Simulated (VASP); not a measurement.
# Ir3C in VASP: a series of runs

The runs below take Ir3C through single point, with PBE.

Everything below comes from runs of VASP 6.6.1. Logs are shortened: lines on timing, memory, paths and dates and some standing lists are left out, and cuts for length are marked.

**1. The cell of the first run**

The cell holds a slab with vacuum, 4 atoms: a = 2.737 Å, b = 2.737 Å, c = 19.188 Å, α = 90.00°, β = 90.00°, γ = 90.00°.

**2. Single point, PBE**

INCAR reads:

```
SYSTEM = Ir3C
PREC = Accurate
ENCUT = 520
EDIFF = 1E-6
ISMEAR = 0
SIGMA = 0.1
LREAL = .False.
LASPH = .True.
NELM = 100
ALGO = Normal
ISIF = 2
LWAVE = .False.
LCHARG = .False.
LDIPOL = .True.
IDIPOL = 3
DIPOL = 0.5 0.5 0.345
GGA = PE
NBANDS = 24
```

KPOINTS reads:

```
regular mesh
0
Gamma
  10 10 1
  0 0 0
```

POSCAR reads:

```
Ir3C
1.0
    2.7367600872      0.0000000000      0.0000000000
    0.0000000000      2.7367600872      0.0000000000
    0.0000000000      0.0000000000     19.1883373414
Ir C
3 1
Direct
    0.5000000000      0.5000000000      0.2084599582
    0.0000000000      0.0000000000      0.3045662606
    0.5000000000      0.5000000000      0.4006776202
    0.5000000000      1.0000000000      0.4682433277
```

Potentials or basis: VASP PAW PBE potentials, release 64 (Ir, C).

Run with:

```
$ cat potpaw_PBE.64/Ir/POTCAR potpaw_PBE.64/C/POTCAR > POTCAR
$ mpirun -np 1 vasp_std > vasp.out
```

OUTCAR:

```text
SYSTEM = Ir3C
   PREC = Accurate
   ENCUT = 520
   EDIFF = 1E-6
   ISMEAR = 0
   LREAL = .False.
   LASPH = .True.
   NELM = 100
   ISIF = 2
   GGA = PE

 ion  position               nearest neighbor table
   1  0.500  0.500  0.208-   2 2.67   2 2.67   2 2.67   2 2.67
   2  0.000  0.000  0.305-   1 2.67   1 2.67   1 2.67   1 2.67   3 2.67   3 2.67   3 2.67   3 2.67

   3  0.500  0.500  0.401-   4 1.89   4 1.89   2 2.67   2 2.67   2 2.67   2 2.67
   4  0.500  0.000  0.468-   3 1.89   3 1.89

  LATTYP: Found a simple tetragonal cell.
 ALAT       =     2.7367600872
 C/A-ratio  =     7.0113333760

  Lattice vectors:

 A1 = (   2.7367600872,   0.0000000000,   0.0000000000)
 A2 = (   0.0000000000,   2.7367600872,   0.0000000000)
 A3 = (   0.0000000000,   0.0000000000,  19.1883373414)

Analysis of symmetry for initial positions (statically):
=====================================================================
 Subroutine PRICEL returns:
 Original cell was already a primitive cell.

 Routine SETGRP: Setting up the symmetry group for a
 simple tetragonal supercell.

 Subroutine GETGRP returns: Found  4 space group operations
 (whereof  4 operations were pure point group operations)
 out of a pool of 16 trial point group operations.

The static configuration has the point symmetry C_2v.

Analysis of symmetry for dynamics (positions and initial velocities):
=====================================================================
 Subroutine PRICEL returns:
 Original cell was already a primitive cell.

 Routine SETGRP: Setting up the symmetry group for a
 simple tetragonal supercell.

 Subroutine GETGRP returns: Found  4 space group operations
 (whereof  4 operations were pure point group operations)
 out of a pool of 16 trial point group operations.

The dynamic configuration has the point symmetry C_2v.

 Subroutine INISYM returns: Found  4 space group operations
 (whereof  4 operations are pure point group operations),
 and found     1 'primitive' translations

----------------------------------------------------------------------------------------

                                     Primitive cell

  volume of cell :     143.7179

  direct lattice vectors                    reciprocal lattice vectors
     2.736760087  0.000000000  0.000000000     0.365395566  0.000000000  0.000000000
     0.000000000  2.736760087  0.000000000     0.000000000  0.365395566  0.000000000
     0.000000000  0.000000000 19.188337341     0.000000000  0.000000000  0.052114990
[... 95 lines left out ...]
   ISYM   =      2    0-nonsym 1-usesym 2-fastsym
   POTIM  = 0.5000    time-step for ionic-motion
   TEBEG  =    0.0;   TEEND  =   0.0 temperature during run
   PSTRESS=    0.0 pullay stress
   NELECT =      31.0000    total number of electrons
   NUPDOWN=      -1.0000    fix difference up-down
   EMIN   =  10.00;   EMAX   =-10.00  energy-range for DOS
   EFERMI =   0.00;   METHOD = LEGACY
   ISMEAR =     0;   SIGMA  =   0.10  broadening in eV -4-tet -1-fermi 0-gaus
   EFERMI_NEDOS =   21; number of points for ismear=-14 and -15
   IALGO  =     38    algorithm
   IMIX   =      4    mixing-type and parameters
     AMIX     =   0.40;   BMIX     =  1.00
     AMIX_MAG =   1.60;   BMIX_MAG =  1.00
  volume/ion in A,a.u.               =      35.93       242.46
  Fermi-wavevector in a.u.,A,eV,Ry     =   0.981805  1.855342 13.115208  0.963941
  Thomas-Fermi vector in A             =   2.112839
   LORBIT       =      0    0 simple, 1 ext, 2 COOP (PROOUT), +10 PAW based schemes
   GGA     = PE    functional components
   LHFCALC =     F    Hartree Fock is set to
   AEXX    =    0.0000 exact exchange contribution
   IVDW    =     0    specifies the selected vdW correction
   LEPSILON=     F    determine dielectric tensor
   LRPA    =     F    only Hartree local field effects (RPA)
 non-spin polarized calculation
 Gauss-broadening in eV      SIGMA  =   0.10
  energy-cutoff  :      520.00
  volume of cell :      143.72
 maximum number of plane-waves:      3910
   NGX = 11   NGY = 11   NGZ = 71

 dipolmoment           0.000000      0.000000     -0.166290 electrons x Angstroem

 number of electron      30.9999996 magnetization

 dipolmoment           0.000000      0.000000      0.013916 electrons x Angstroem

 Free energy of the ion-electron system (eV)
  ---------------------------------------------------
  ext. energy  EPLUGINS =         0.00000000
  ---------------------------------------------------
  free energy    TOTEN  =       -30.74292469 eV

  energy without entropy =      -30.72337998  energy(sigma->0) =      -30.73315233

 E-fermi :  -0.3836     XC(G=0):  -5.7034

 val. band max:       -0.4015130025   @ k =   0.5000   0.4000   0.0000
 cond. band min:      -0.3698270368   @ k =   0.3000   0.2000   0.0000
 fundamental gap:      0.0316859656
 Fermi energy:        -0.3835758333

 k-point     1 :       0.0000    0.0000    0.0000
  band No.  band energies     occupation
      1     -13.6652      2.00000
      2      -9.9137      2.00000
      3      -7.9249      2.00000
      4      -7.6715      2.00000
      5      -7.2051      2.00000
      6      -6.3142      2.00000
[... 637 lines left out ...]
     23       6.3406      0.00000
     24       8.4643      0.00000

 [... further k-points ...]

------------------------ aborting loop because EDIFF is reached ----------------------------------------

 vacuum level on the upper side and lower side of the slab       (xc-potential included)        -0.093        -0.428

  FORCE on cell =-STRESS in cart. coord.  units (eV):
  Direction    XX          YY          ZZ          XY          YZ          ZX
  --------------------------------------------------------------------------------------
  -------------------------------------------------------------------------------------
  Total        2.4080430      6.1627744      5.7740112      0.0000000      0.0000000      0.0000000
  in kB       26.8450376     68.7030559     64.3690948      0.0000000      0.0000000      0.0000000
  external PRESSURE =      53.3057294 kB  Pullay stress =       0.0000000 kB

 VOLUME and BASIS-vectors are now :
 -----------------------------------------------------------------------------
  energy-cutoff  :      520.00
  volume of cell :      143.72
      direct lattice vectors                 reciprocal lattice vectors
     2.736760087  0.000000000  0.000000000     0.365395566  0.000000000  0.000000000
     0.000000000  2.736760087  0.000000000     0.000000000  0.365395566  0.000000000
     0.000000000  0.000000000 19.188337341     0.000000000  0.000000000  0.052114990

 POSITION                                       TOTAL-FORCE (eV/Angst)
 -----------------------------------------------------------------------------------
      1.36838      1.36838      4.00000         0.000000      0.000000     -0.040346
      0.00000      0.00000      5.84412         0.000000      0.000000     -2.813485
      1.36838      1.36838      7.68834         0.000000      0.000000      2.493566
      1.36838      0.00000      8.98481         0.000000      0.000000      0.360265
 -----------------------------------------------------------------------------------
    total drift:                                0.000000      0.000000     -0.000043

  FREE ENERGIE OF THE ION-ELECTRON SYSTEM (eV)
  ---------------------------------------------------
  free  energy   TOTEN  =       -30.7429246857 eV

  energy  without entropy=      -30.7233799808  energy(sigma->0) =      -30.73315233

 vacuum level on the upper side and lower side of the slab         5.431         5.072
```

Run time: 6.1 min. Hardware: 1 thread of Intel Xeon 8259CL, shared host; peak memory 0.29 GiB.

Results:

```
Free energy            : -30.7429 eV
Largest force          : 2.813 eV/Å
Band gap on the k mesh : zero (an odd number of electrons rules out a gap without spin polarisation)
```

Forces on the atoms (eV/Å):
```
Ir   0.000  0.000 -0.040
Ir   0.000  0.000 -2.813
Ir   0.000  0.000  2.494
C    0.000  0.000  0.360
```

Levels at points of the mesh, in eV from the Fermi level:
| k point | band 13 | band 14 | band 15 | band 16 | band 17 | band 18 |
| --- | --- | --- | --- | --- | --- | --- |
| (0.00, 0.00, 0.00) | -1.48 | -1.42 | -0.34 | 0.15 | 0.21 | 0.30 |
| (0.50, 0.00, 0.00) | -2.22 | -0.67 | 0.08 | 0.30 | 0.32 | 1.99 |
| (0.00, 0.50, 0.00) | -1.85 | -1.24 | -0.37 | 0.10 | 0.30 | 0.58 |
| (0.50, 0.50, 0.00) | -0.29 | 0.33 | 1.00 | 1.24 | 1.65 | 1.95 |

Caveat: spin-orbit coupling is left out, which moves the levels of the heavy elements.

**3. Single point, PBE**

INCAR reads:

```
ALGO     = Normal         # electronic algorithm
DIPOL    = 0.5 0.5 0.345
EDIFF    = 1E-6           # SCF threshold, eV
ENCUT    = 520            # plane-wave cutoff, eV
GGA      = PE             # functional
GGA_COMPAT= F            
IDIPOL   = 3            
ISIF     = 2              # what is computed and relaxed
ISMEAR   = 0              # smearing method
LASPH    = T              # aspherical terms in the spheres
LCHARG   = F              # write CHGCAR
LDIPOL   = T            
LREAL    = F              # projectors in reciprocal space
LWAVE    = F              # write WAVECAR
NBANDS   = 24             # bands
NELM     = 120            # most SCF steps
NELMDL   = -8           
PREC     = Accurate       # precision mode
SIGMA    = 0.1            # smearing width, eV
```

KPOINTS reads:

```
k-points
0
Gamma
  10 10 1
```

Changes to POSCAR since step 2:

```diff
@@ -11,2 +11,2 @@
     0.5000000000      0.5000000000      0.4006776202
-    0.5000000000      1.0000000000      0.4682433277
+    0.5000000000      1.0000000000      0.4682315256
```

Potentials or basis: VASP PAW PBE potentials, release 64 (Ir, C).

Run with:

```
$ cat potpaw_PBE.64/Ir/POTCAR potpaw_PBE.64/C/POTCAR > POTCAR
$ mpirun -np 1 vasp_std > vasp.out
```

OUTCAR:

```text
EDIFF = 1E-6
   ENCUT = 520
   GGA = PE
   ISIF = 2
   ISMEAR = 0
   LASPH = T
   LREAL = F
   NELM = 120
   NELMDL = -8
   PREC = Accurate

 ion  position               nearest neighbor table
   1  0.500  0.500  0.208-   2 2.67   2 2.67   2 2.67   2 2.67
   2  0.000  0.000  0.305-   1 2.67   1 2.67   1 2.67   1 2.67   3 2.67   3 2.67   3 2.67   3 2.67

   3  0.500  0.500  0.401-   4 1.88   4 1.88   2 2.67   2 2.67   2 2.67   2 2.67
   4  0.500  0.000  0.468-   3 1.88   3 1.88

  LATTYP: Found a simple tetragonal cell.
 ALAT       =     2.7367600872
[... 854 lines left out ...]
  -------------------------------------------------------------------------------------
  Total        2.4089523      6.1725318      5.7795379      0.0000000      0.0000000      0.0000000
  in kB       26.8551748     68.8118320     64.4307077      0.0000000      0.0000000      0.0000000
  external PRESSURE =      53.3659048 kB  Pullay stress =       0.0000000 kB

 VOLUME and BASIS-vectors are now :
 -----------------------------------------------------------------------------
  energy-cutoff  :      520.00
  volume of cell :      143.72
      direct lattice vectors                 reciprocal lattice vectors
     2.736760087  0.000000000  0.000000000     0.365395566  0.000000000  0.000000000
     0.000000000  2.736760087  0.000000000     0.000000000  0.365395566  0.000000000
     0.000000000  0.000000000 19.188337341     0.000000000  0.000000000  0.052114990

 POSITION                                       TOTAL-FORCE (eV/Angst)
 -----------------------------------------------------------------------------------
      1.36838      1.36838      4.00000         0.000000      0.000000     -0.040341
      0.00000      0.00000      5.84412         0.000000      0.000000     -2.814178
      1.36838      1.36838      7.68834         0.000000      0.000000      2.490775
      1.36838      0.00000      8.98458         0.000000      0.000000      0.363744
 -----------------------------------------------------------------------------------
    total drift:                                0.000000     -0.000000     -0.000044

  FREE ENERGIE OF THE ION-ELECTRON SYSTEM (eV)
  ---------------------------------------------------
  free  energy   TOTEN  =       -30.7428428698 eV

  energy  without entropy=      -30.7233018212  energy(sigma->0) =      -30.73307235

 vacuum level on the upper side and lower side of the slab         5.436         5.076
```

OSZICAR:

```text
N       E                     dE             d eps       ncg     rms          rms(c)
DAV:   1     0.282987252215E+03    0.28299E+03   -0.12232E+04  1728   0.108E+03
DAV:   2    -0.926718094606E+01   -0.29225E+03   -0.25638E+03  1760   0.320E+02
DAV:   3    -0.337573591535E+02   -0.24490E+02   -0.22399E+02  2392   0.915E+01
[... 23 lines left out ...]
DAV:  27    -0.307428324113E+02   -0.78331E-05   -0.52681E-07  1520   0.455E-03    0.887E-03
DAV:  28    -0.307428369014E+02   -0.44901E-05   -0.29919E-07  1408   0.299E-03    0.436E-03
DAV:  29    -0.307428407958E+02   -0.38944E-05   -0.16743E-07  1272   0.287E-03    0.665E-04
DAV:  30    -0.307428423190E+02   -0.15231E-05   -0.47561E-08  1368   0.174E-03    0.528E-04
DAV:  31    -0.307428428698E+02   -0.55087E-06   -0.15906E-08  1360   0.680E-04
   1 F= -.30742843E+02 E0= -.30733072E+02  d E =-.195410E-01
```

stdout:

```text
POSCAR found type information on POSCAR IrC
 POSCAR found :  2 types and       4 ions
 scaLAPACK will be used
 LDA part: xc-table for (Slater+PW92), standard interpolation
 POSCAR, INCAR and KPOINTS ok, starting setup
 FFT: planning ... GRIDC
 FFT: planning ... GRID_SOFT
 FFT: planning ... GRID
 WAVECAR not read
 entering main loop
```

Wall time 4.3 min (1 thread of Intel Xeon (Emerald Rapids), shared host); peak memory 0.3 GiB.

What came out:

* Free energy: -30.7428 eV
* Largest force: 2.814 eV/Å
* Band gap on the k mesh: zero (an odd number of electrons rules out a gap without spin polarisation)

Forces in eV/Å, atoms in the order of the input:
```
Ir   0.000  0.000 -0.040
Ir   0.000  0.000 -2.814
Ir   0.000  0.000  2.491
C    0.000  0.000  0.364
```

Levels at points of the mesh, in eV from the Fermi level:
```tsv
k point	band 12	band 13	band 14	band 15	band 16	band 17	band 18	band 19
(0.00, 0.00, 0.00)	-2.05	-1.48	-1.42	-0.34	0.15	0.21	0.30	0.78
(0.50, 0.00, 0.00)	-2.83	-2.22	-0.67	0.08	0.30	0.32	1.99	2.02
(0.00, 0.50, 0.00)	-2.48	-1.85	-1.24	-0.37	0.10	0.30	0.58	1.91
(0.50, 0.50, 0.00)	-0.68	-0.29	0.33	1.00	1.24	1.65	1.95	2.47
```

Caveat: spin-orbit coupling is left out, which moves the levels of the heavy elements.

The gap in the log of VASP goes by the Fermi energy; the results here count the filled bands.